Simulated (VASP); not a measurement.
Write the native input for VASP 6.6.1 that does the following.

```
Task                   : single point
Functional             : PBEsol
Potentials or basis    : VASP PAW PBE potentials, release 64 (Mg, O)
Cutoff                 : 520 eV
k mesh                 : 12 × 12 × 12
Occupations            : gaussian, width 0.05 eV
Spin                   : no spin polarisation
Dipole correction      : no
Further INCAR settings : ALGO = Normal; EDIFF = 1e-07; NBANDS = 14
```

The structure of MgO2 lies in POSCAR:

```
MgO2
1.0
    1.6288324313      0.9404068427      3.4939788749
   -1.6288324313      0.9404068427      3.4939788749
    0.0000000000     -1.8808136853      3.4939788749
Mg O
1 2
Direct
    0.0000000000      0.0000000000      0.0000000000
    0.4287860000      0.4287860000      0.4287860000
    0.5712140000      0.5712140000      0.5712140000
```

This cell differs from its parent crystal: strain +0.015 along x and y, +0.000 along z.

These files were run (other wordings do the same):

INCAR

```
SYSTEM = MgO2
  PREC = Accurate
  ENCUT = 520
  EDIFF = 1E-7
  ISMEAR = 0
  SIGMA = 0.05
  LREAL = .FALSE.
  LASPH = .TRUE.
  NELM = 100
  ALGO = Normal
  ISIF = 2
  LWAVE = .FALSE.
  LCHARG = .FALSE.
  GGA = PS
  NBANDS = 14
```

KPOINTS

```
regular mesh
0
G
  12 12 12
  0 0 0
```

Potentials or basis: VASP PAW PBE potentials, release 64 (Mg, O).

Command:

```bash
$ cat potpaw_PBE.64/Mg/POTCAR potpaw_PBE.64/O/POTCAR > POTCAR
$ mpirun -np 1 vasp_std > vasp.out
```

Results of the run:

```
Pressure               : -7.6 GPa
Largest force          : 0.049 eV/Å
Band gap on the k mesh : 2.24 eV
```

Caveat: the cell differs from its parent crystal (strain +0.015 along x and y, +0.000 along z); the cell stands under tension; the PAW data sets were made with another functional, which shifts forces and pressure a little.

It took 110 s on 1 thread of Intel(R) Xeon(R) Platinum 8488C (Sapphire Rapids), on a shared host, peak memory 0.22 GiB.
